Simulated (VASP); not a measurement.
Set up this calculation in VASP 6.6.1, as the native input.

```
Task                   : relaxation of cell and atoms
Functional             : PBE
Potentials or basis    : VASP PAW PBE potentials, release 64 (Cd, Te, O)
Cutoff                 : 600 eV
k mesh                 : 8 × 8 × 6
Occupations            : gaussian, width 0.1 eV
Spin                   : no spin polarisation
Dipole correction      : no
Further INCAR settings : ALGO = Normal; EDIFF = 1e-07; IBRION = 2; EDIFFG = -0.01; NSW = 100; ISIF = 3
```

The structure of Cd2TeO lies in POSCAR:

```
Cd2TeO
1.0
    4.1855567249      0.0000000000      0.0000000000
    0.0000000000      4.1855567249      0.0000000000
    0.0000000000      0.0000000000      5.6577406162
Cd Te O
2 1 1
Direct
    0.5000000000      0.0000000000      0.6707193572
    0.0000000000      0.5000000000      0.3292806428
    0.0000000000      0.0000000000      0.0000000000
    0.5000000000      0.5000000000      0.5000000000
```

These files were run (other wordings do the same):

INCAR

```
SYSTEM = Cd2TeO
ALGO = Normal ; EDIFF = 1E-7
EDIFFG = -0.01 ; ENCUT = 600
GGA = PE ; GGA_COMPAT = .False.
IBRION = 2 ; ISIF = 3
ISMEAR = 0 ; LASPH = .True.
LCHARG = .False. ; LREAL = .False.
LWAVE = .False. ; NELM = 120
NELMIN = 4 ; NSW = 100
PREC = Accurate ; SIGMA = 0.1
```

KPOINTS

```
k-points
0
Gamma
  8 8 6
  0 0 0
```

Potentials or basis: VASP PAW PBE potentials, release 64 (Cd, Te, O).

The run is started by

```sh
$ cat potpaw_PBE.64/Cd/POTCAR potpaw_PBE.64/Te/POTCAR potpaw_PBE.64/O/POTCAR > POTCAR
$ mpirun -np 1 vasp_std > vasp.out
```

Results of the run:

```
Relaxed volume                        : 25.03 Å³/atom
Relaxed cell                          : a = 4.200 Å, b = 4.200 Å, c = 5.676 Å, α = 90.00°, β = 90.00°, γ = 90.00°
Space group after relaxing (to 0.1 Å) : P-4m2 (No. 115)
Energy gained by relaxing             : 0.5 meV/atom
Ionic steps                           : 3
Pressure after relaxing               : 0.0 GPa
Band gap on the k mesh                : zero (bands 18 and 19 overlap by 0.14 eV)
```

Caveat: semilocal functionals underestimate gaps, and a narrow one can read as zero; spin-orbit coupling is left out, which moves the levels of the heavy elements.

Run time: 4.7 min on 1 thread of Oxide Virtual Turin-like Processor (shared host), peak memory 0.33 GiB.
